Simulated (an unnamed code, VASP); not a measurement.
## One calculation of CaBe2O3, two programs

The input INCAR:

```
ALGO     = Normal         # electronic algorithm
EDIFF    = 1E-6           # SCF threshold, eV
EDIFFG   = -0.04          # ionic threshold
ENCUT    = 600            # plane-wave cutoff, eV
GGA      = PE             # functional
IBRION   = 2              # ionic algorithm
ISIF     = 3              # what is computed and relaxed
ISMEAR   = 0              # smearing method
LASPH    = True           # aspherical terms in the spheres
LCHARG   = False          # write CHGCAR
LREAL    = False          # projectors in reciprocal space
LWAVE    = False          # write WAVECAR
NELM     = 80             # most SCF steps
NSW      = 90             # ionic steps
PREC     = Accurate       # precision mode
SIGMA    = 0.1            # smearing width, eV
```

KPOINTS

```
k-points
0
Gamma
  6 6 4
```

The input POSCAR:

```
CaBe2O3
1.0
    3.3637879100      0.0000000000      0.0000000000
   -1.6818939500      2.9131257800      0.0000000000
    0.0000000000      0.0000000000      6.6167101100
Ca Be O
1 2 3
Direct
    0.6666666700      0.3333333300      0.0000000000
    0.3333333300      0.6666666700      0.2428220100
    0.3333333300      0.6666666700      0.7571779900
    0.6666666700      0.3333333300      0.5000000000
    0.0000000000      0.0000000000      0.0000000000
    0.0000000000      0.0000000000      0.5000000000
```

Input for the unnamed code:

```yaml
crystal:
  lattice:
    - [3.36378791, 0.0, 0.0]
    - [-1.68189395, 2.91312578, 0.0]
    - [0.0, 0.0, 6.61671011]
  atoms:
    - { symbol: Ca, position: [0.66666667, 0.33333333, 0.0] }
    - { symbol: Be, position: [0.33333333, 0.66666667, 0.24282201] }
    - { symbol: Be, position: [0.33333333, 0.66666667, 0.75717799] }
    - { symbol: O, position: [0.66666667, 0.33333333, 0.5] }
    - { symbol: O, position: [0.0, 0.0, 0.0] }
    - { symbol: O, position: [0.0, 0.0, 0.5] }
basis:
  ecutwfc: 420
kpoints:
  mp_grid: { grid: [6, 6, 4] }
hamiltonian:
  xc: pbe
scf:
  occupations: { method: gaussian, width: 0.1 }
  lower_state_search: "off"
output:
  forces: true
  stress: true
  eigenvalues: true
relax:
  adjacent_minimum: "off"
  f_tol: 0.04
  max_steps: 70
  cell: { stress_tol: 0.4 }
```

Change from the starting cell: species swapped into the Ce2Si3Ni type (P-6m2, No. 187).

Alike in both runs: task relaxation of cell and atoms; functional PBE; k mesh 6 × 6 × 4; occupations gaussian, width 0.1 eV; no spin polarisation.

```csv
,VASP,unnamed code
version,VASP 6.6.1,unnamed code
potentials or method,"VASP PAW PBE potentials, release 64 (Ca_sv, Be, O), cutoff 600 eV","scalar-relativistic, plane waves, PAW"
valence electrons in the cell,32,32
```

The unnamed code gave:

```
gap on the k mesh at the Fermi level, each at its own relaxed structure (eV) : none
relaxed volume (Å³/atom)                                                     : 14.15
relaxed cell length with the largest relative difference (Å)                 : 7.582
```

**Question.** What did VASP give for the same quantities?

**Answer.** gap on the k mesh at the Fermi level, each at its own relaxed structure (eV): none; relaxed volume (Å³/atom): 14.12; relaxed cell length with the largest relative difference (Å): 7.557.

A gap of «none» marks a metal or a gap that the smearing closes.

Noted on VASP's run: the volume moved by over 15 %.

How long it took:

|  | unnamed code | VASP |
| --- | --- | --- |
| wall time | 51 s | not given |
| run on | 1 thread | 1 core |
| processor | Arm Neoverse V1 | Intel Xeon Platinum 8259CL (Skylake/Cascade Lake) |
| launch command | `dft run input.yaml --threads 1 --pin off --max-ram 2560MiB --backend cpu --events-out ev --progress --plain --runs-dir out` | `mpirun -np 1 vasp_std > vasp.out` |

Each run was timed once on a shared host, so it is rough. The unnamed code's time covers its whole relaxation, of 14 steps. The unnamed code was a development build.
